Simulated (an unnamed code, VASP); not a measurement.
**Two plane-wave programs on K3Rh**

File INCAR:

```
SYSTEM = K3Rh
PREC = Accurate
ENCUT = 520
EDIFF = 1E-7
ISMEAR = 0
SIGMA = 0.1
LREAL = .False.
LASPH = .True.
NELM = 80
ALGO = Fast
ISIF = 2
LWAVE = .False.
LCHARG = .False.
GGA = PE
NBANDS = 52
```

File KPOINTS:

```
regular mesh
0
Gamma
  3 3 4
  0 0 0
```

POSCAR

```
K3Rh
1.0
    7.1024944709      0.0000000000      0.0000000000
   -3.5512472355      6.1509406421      0.0000000000
    0.0000000000      0.0000000000      5.7008476732
K Rh
6 2
Direct
    0.8330000000      0.6660000000      0.2500000000
    0.1670000000      0.8330000000      0.7500000000
    0.3340000000      0.1670000000      0.2500000000
    0.1670000000      0.3340000000      0.7500000000
    0.8330000000      0.1670000000      0.2500000000
    0.6660000000      0.8330000000      0.7500000000
    0.3333333333      0.6666666667      0.2500000000
    0.6666666667      0.3333333333      0.7500000000
```

Input for the unnamed code:

```yaml
crystal:
  lattice:
    - [7.1024944709, 0.0, 0.0]
    - [-3.5512472355, 6.1509406421, 0.0]
    - [0.0, 0.0, 5.7008476732]
  atoms:
    - { symbol: K, position: [0.833, 0.666, 0.25] }
    - { symbol: K, position: [0.167, 0.833, 0.75] }
    - { symbol: K, position: [0.334, 0.167, 0.25] }
    - { symbol: K, position: [0.167, 0.334, 0.75] }
    - { symbol: K, position: [0.833, 0.167, 0.25] }
    - { symbol: K, position: [0.666, 0.833, 0.75] }
    - { symbol: Rh, position: [0.3333333333, 0.6666666667, 0.25] }
    - { symbol: Rh, position: [0.6666666667, 0.3333333333, 0.75] }
basis:
  ecutwfc: 420
kpoints:
  mp_grid: { grid: [3, 3, 4] }
hamiltonian:
  xc: pbe
scf:
  occupations: { method: gaussian, width: 0.1 }
  lower_state_search: "off"
output:
  forces: true
  stress: true
  eigenvalues: true
```

Alike in both runs: task single point; functional PBE; k mesh 3 × 3 × 4; occupations gaussian, width 0.1 eV; no spin polarisation.

|  | VASP | unnamed code |
| --- | --- | --- |
| version | VASP 6.6.1 | unnamed code |
| potentials or method | VASP PAW PBE potentials, release 64 (K_sv, Rh_pv) | scalar-relativistic, plane waves, PAW |
| plane-wave cutoff (eV) | 520 | 420 |
| valence electrons in the cell | 84 | 88 |

```csv
,VASP,unnamed code,unnamed code less VASP
gap on the k mesh at the Fermi level (eV),none,none,-
pressure (GPa),2.2,2.2,-0.01
"traceless stress, the component that is largest in VASP (GPa)",0.36,0.37,+0.001
rms of the force components (eV/Å),0.414,0.414,0.0000
```

Atom by atom the forces differ by 0.000 eV/Å (rms over components). A gap of «none» marks a metal or a gap that the smearing closes. VASP's potentials hold 84 valence electrons a cell and the unnamed code's 88, so a difference there can come from the potentials and not from the codes.

How long it took:

|  | unnamed code | VASP |
| --- | --- | --- |
| wall time | 8.4 s | not given |
| run on | 1 thread | 1 core |
| processor | Intel Xeon Platinum 8488C (Sapphire Rapids) | virtual AMD Turin |
| launch command | `dft run input.yaml --threads 1 --pin off --max-ram 2560MiB --backend cpu --events-out ev --progress --plain --runs-dir out` | `mpirun -np 1 vasp_std > vasp.out` |

Each run was timed once on a shared host, so it is rough. A time includes anything else that the run computed. The unnamed code was a development build. These times show the scale of the cost.
